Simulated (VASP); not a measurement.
# Ga15CuHN16 (a cell with a defect) in VASP: a series of runs, part 2 of 2

VASP 6.6.1. The steps go on from the part before.

## (4) Single point, PBE

Contents of INCAR:

```
ALGO = Normal
EDIFF = 1E-6
ENCUT = 520
GGA = PE
GGA_COMPAT = False
ISIF = 2
ISMEAR = -1
ISYM = -1
LASPH = True
LCHARG = False
LREAL = Auto
LWAVE = False
NBANDS = 166
NELECT = 286.0
NELM = 120
PREC = Accurate
SIGMA = 0.01
```

Contents of KPOINTS:

```
explicit points
4
Reciprocal
  0.25000000   0.25000000   0.25000000 2
  0.25000000   0.25000000   0.75000000 2
  0.25000000   0.75000000   0.25000000 2
  0.25000000   0.75000000   0.75000000 2
```

Contents of POSCAR:

```
Ga15CuHN16
1.0
    6.4372426918      0.0000000000      0.0000000000
   -3.2186213459      5.5748157015      0.0000000000
    0.0000000000      0.0000000000     10.4870679887
Ga N Cu H
15 16 1 1
Direct
    0.3404138320      0.1685994221      0.2417795574
    0.1699726354      0.3457457624      0.5084840428
    0.3421106479      0.1652163354      0.7479892643
    0.1679620751      0.3344067082      0.9994652714
    0.3323546834      0.6651135778      0.2498075314
    0.1652976567      0.8229896866      0.5079279882
    0.3408111563      0.6655284147      0.7549816132
    0.1677385919      0.8336215129      0.9992360190
    0.8331543377      0.1668624944      0.2510300450
    0.8418556518      0.1621027252      0.7509201754
    0.6701596403      0.3345776661      0.9993988250
    0.8319424454      0.6663537148      0.2491789922
    0.6582742143      0.8335235515      0.5045636249
    0.8398788672      0.6657814265      0.7507142250
    0.6682391638      0.8338862357      1.0007987615
    0.2700234511      0.1347131031      0.4277597433
    0.1666172232      0.3325026208      0.1892351470
    0.3377299871      0.1684744022      0.9382774110
    0.1762296128      0.3338382590      0.6929349103
    0.3313104086      0.6671268745      0.4393935718
    0.1655331366      0.8310909627      0.1888854217
    0.3358163445      0.6673494481      0.9414902755
    0.1736799849      0.8309952557      0.6922613195
    0.8309760607      0.1614547731      0.4470632867
    0.6714730239      0.3349981224      0.1889234939
    0.8347817448      0.1663598887      0.9391558150
    0.6790505889      0.3308099897      0.6854760006
    0.8296252951      0.6805087068      0.4415128423
    0.6666041795      0.8339362320      0.1908458141
    0.8347989812      0.6662853479      0.9387029871
    0.6715924852      0.8299042351      0.6915510917
    0.7271014182      0.3716485897      0.4999276290
    0.0913673859      0.0429939867      0.3960656519
```

On the command line:

```console
cat potpaw_PBE.64/Ga_d/POTCAR potpaw_PBE.64/N/POTCAR potpaw_PBE.64/Cu/POTCAR potpaw_PBE.64/H/POTCAR > POTCAR
mpirun -np 1 vasp_std > vasp.out
```

It took 22 min on 1 thread of Intel Xeon 8259CL, shared host; peak memory 0.54 GiB.

It converged, with:

| Quantity | Value |
| --- | --- |
| Free energy | -200.3404 eV |
| Largest force | 0.403 eV/Å |

Forces on the atoms (eV/Å):
```
Ga  -0.062 -0.018 -0.036
Ga  -0.118 -0.080  0.088
Ga  -0.006  0.063  0.083
Ga   0.052 -0.058  0.063
Ga  -0.039  0.026  0.063
Ga   0.016 -0.148  0.077
Ga  -0.048  0.033  0.044
Ga   0.078 -0.019  0.066
Ga  -0.016 -0.004  0.133
Ga  -0.106  0.067  0.046
Ga   0.030 -0.056  0.014
Ga  -0.029  0.026  0.104
Ga   0.084  0.007  0.113
Ga  -0.057 -0.064 -0.009
Ga   0.029 -0.015  0.049
N   -0.271 -0.051 -0.294
N   -0.018  0.000 -0.072
N    0.027 -0.028 -0.052
N   -0.017  0.007 -0.078
N    0.021 -0.016 -0.068
N    0.025  0.073 -0.112
N    0.010  0.014 -0.014
N    0.008  0.027 -0.011
N    0.139  0.050 -0.203
N   -0.045  0.003 -0.029
N    0.045  0.018 -0.057
N   -0.056  0.124  0.104
N    0.231  0.063  0.043
N   -0.014  0.019 -0.088
N   -0.012  0.009  0.012
N   -0.034  0.027 -0.074
Cu   0.003 -0.276  0.107
H    0.152  0.177 -0.010
```

Levels at points of the mesh, in eV from the Fermi level:
```tsv
k point	band 139	band 140	band 141	band 142	band 143	band 144	band 145	band 146	band 147	band 148
(0.25, 0.25, 0.25)	-1.05	-0.88	-0.85	-0.77	-0.18	0.11	3.92	4.66	4.83	4.92
```

Caveat: the cell carries a net charge on a neutralising background, which shifts energy and pressure; the cell is charged against a uniform background, so pressure and absolute levels hang on convention.

## (5) Single point, PBE, collinear spin

Contents of INCAR:

```
PREC = Accurate
ENCUT = 520
EDIFF = 1E-7
ISMEAR = 0
SIGMA = 0.01
LREAL = Auto
LASPH = T
NELM = 150
ALGO = Normal
ISIF = 2
LWAVE = F
LCHARG = F
ISPIN = 2
MAGMOM = 0 0 0 0 0 0 0 0 0 0 0 0 0.01 0 0 0.01 0.03 0.04 0.01 0.01 0.02 0.01 0 0.29 0.01 0.03 0.28 0.27 0.04 0.02 0.02 0.7 0
LORBIT = 11
NUPDOWN = 2.0
LMAXMIX = 4
GGA = PE
NBANDS = 170
NELECT = 286.0
```

Contents of KPOINTS:

```
Automatic mesh
0
Gamma
  1 1 1
  0.25 0.25 0.25
```

Contents of POSCAR:

```
Ga15CuHN16
1.0
    6.4372426888      0.0000000007      0.0000000000
   -3.2186213488      5.5748157007      0.0000000000
    0.0000000000      0.0000000000     10.4870679900
Ga N Cu H
15 16 1 1
Direct
    0.3436740769      0.1699166892      0.2385979228
    0.1686577537      0.3474770476      0.5052835474
    0.3346047366      0.1658204747      0.7488074164
    0.1684885740      0.3373452589      0.9978008549
    0.3369326119      0.6673641748      0.2475334873
    0.1637518970      0.8178895180      0.5060887539
    0.3393030472      0.6683524989      0.7529025886
    0.1685486287      0.8356243897      0.9979603441
    0.8379662540      0.1690216426      0.2469204460
    0.8383784415      0.1662220566      0.7499985588
    0.6697011597      0.3372251553      0.9966568279
    0.8365351039      0.6658384990      0.2464454690
    0.6623280082      0.8341164710      0.5018041267
    0.8378058855      0.6696636092      0.7508097027
    0.6688902185      0.8365243926      0.9993876729
    0.2755558295      0.1351782499      0.4276971491
    0.1713419697      0.3351407711      0.1869091196
    0.3359237911      0.1699547126      0.9375252519
    0.1712749213      0.3364063205      0.6900836860
    0.3355078802      0.6689893767      0.4370950244
    0.1701208573      0.8330366906      0.1867501872
    0.3366942355      0.6701549347      0.9391995239
    0.1699714836      0.8323619886      0.6903764963
    0.8363208301      0.1709250138      0.4385665755
    0.6743454409      0.3359394644      0.1859307922
    0.8350261414      0.1691457680      0.9376650211
    0.6691610656      0.3346518146      0.6889798380
    0.8305965880      0.6685127723      0.4367998175
    0.6709677268      0.8351878510      0.1889665960
    0.8357387429      0.6703662712      0.9378898768
    0.6699781942      0.8347322350      0.6883374938
    0.6899834277      0.3466024755      0.5050195895
    0.0977014107      0.0426621808      0.3939037184
```

On the command line:

```console
cat potpaw_PBE.64/Ga_d/POTCAR potpaw_PBE.64/N/POTCAR potpaw_PBE.64/Cu/POTCAR potpaw_PBE.64/H/POTCAR > POTCAR
mpirun -np 1 vasp_std > vasp.out
```

Wall time 31 min (1 thread of Intel Xeon Platinum 8488C (Sapphire Rapids), shared host); peak memory 0.89 GiB.

The run converged. Its results:

| Property | Result |
| --- | --- |
| Free energy | -203.8270 eV |
| Largest force | 0.255 eV/Å |
| Net moment | 2.00 μB per cell |
| Site moments | Ga +0.00, -0.00, +0.01, +0.02 (each value once); N +0.04, +0.02, +0.03, +0.00, +0.01, +0.23, +0.24, +0.22 (each value once); Cu +0.68; H +0.00 μB |
| Valence electrons inside the program's atomic spheres | Ga 11.81, 11.83, 11.80, 11.79 (each value once); N 3.79, 3.71, 3.70, 3.72, 3.73, 3.67 (each value once); Cu 9.91; H 0.70 |

Forces in eV/Å, atoms in the order of the input:
```
Ga  -0.041  0.024 -0.062
Ga  -0.041 -0.017 -0.009
Ga  -0.085  0.025  0.017
Ga   0.049 -0.046  0.016
Ga  -0.046  0.014  0.028
Ga   0.040 -0.169  0.004
Ga  -0.039  0.043 -0.017
Ga   0.081 -0.010 -0.009
Ga  -0.061  0.055  0.055
Ga  -0.047  0.033  0.007
Ga   0.047 -0.058  0.004
Ga  -0.052  0.010  0.017
Ga   0.066  0.043 -0.038
Ga  -0.092  0.084 -0.071
Ga   0.029  0.007 -0.005
N   -0.087  0.142 -0.014
N   -0.008  0.001 -0.013
N    0.007 -0.023 -0.016
N    0.003 -0.002 -0.008
N   -0.008 -0.054 -0.015
N   -0.001  0.030 -0.010
N   -0.001  0.000  0.022
N    0.032 -0.008  0.019
N    0.033 -0.131 -0.095
N   -0.027 -0.007  0.004
N    0.035  0.008 -0.014
N    0.069 -0.035 -0.001
N    0.230  0.020  0.110
N   -0.003 -0.016 -0.005
N   -0.014 -0.034  0.021
N    0.017 -0.025  0.041
Cu  -0.058 -0.020  0.054
H   -0.027  0.118 -0.017
```

Caveat: the k points lie up to 0.56 Å⁻¹ apart; the cell carries a net charge on a neutralising background, which shifts energy and pressure; the cell is charged against a uniform background, so pressure and absolute levels hang on convention; the total moment is fixed, so each spin has its own Fermi level and the state may be an excited one.
